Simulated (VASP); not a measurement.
Input of a VASP 6.6.1 run:

The input INCAR:

```
SYSTEM = Ag
ALGO = Fast
EDIFF = 1E-8
ENCUT = 600
GGA = CA
IBRION = 6
ISIF = 3
ISMEAR = -1
LASPH = .TRUE.
LCHARG = .FALSE.
LREAL = .FALSE.
LWAVE = .FALSE.
NBANDS = 12
NELM = 60
NFREE = 2
NSW = 1
POTIM = 0.015
PREC = Accurate
SIGMA = 0.05
```

File KPOINTS:

```
k-points
0
G
  8 8 8
  0 0 0
```

File POSCAR:

```
Ag
1.0
   -1.6556540000      1.6556540000      1.6556540000
    1.6556540000     -1.6556540000      1.6556540000
    1.6556540000      1.6556540000     -1.6556540000
Ag
1
Direct
    0.0000000000      0.0000000000      0.0000000000
```

Potentials or basis: VASP PAW LDA potentials, release 64 (Ag).

Run with:

```bash
$ cat potpaw_LDA.64/Ag/POTCAR > POTCAR
$ mpirun -np 1 vasp_std > vasp.out
```

Task: Estimate the elastic constants C11, C12, C44.

Result: 12, 85, -41 GPa.

Task: Predict the Voigt bulk modulus.

Result: 61 GPa.

Elastic tensor in Voigt notation (GPa, in the Cartesian axes of the cell as first typed):
```
 12  85  85   0   0   0
 85  12  85   0   0   0
 85  85  12   0   0   0
  0   0   0 -41   0   0
  0   0   0   0 -41   0
  0   0   0   0   0 -41
```

On the elastic constants: the cell is under a tension of 11.3 GPa (a pressure of −11.3 GPa), the mean of the first three numbers on the first "in kB" line of OUTCAR. By convention, VASP's IBRION = 6 tables give the curvature of the energy in logarithmic strain, while the moduli and stability follow from the slopes of stress against strain. In a stressed cell the two differ by the pressure in the nine constants of the upper-left block (C11, C12, …, C33). So 11.3 GPa was taken from those nine, and the others, such as C44, are unchanged. That makes C11 12 GPa in place of 24, and the Voigt bulk modulus 61 GPa in place of 72.

Caveat: the cell is under stress, which shifts elastic constants; the elastic tensor has a negative eigenvalue, so either the cell is unstable as it stands or the mesh is too thin.

Time and hardware: the LDA elastic-constant run behind this took 2.7 min on one MPI rank of Intel Xeon Platinum 8259CL (Skylake/Cascade Lake). The host was shared, so the time is rough.
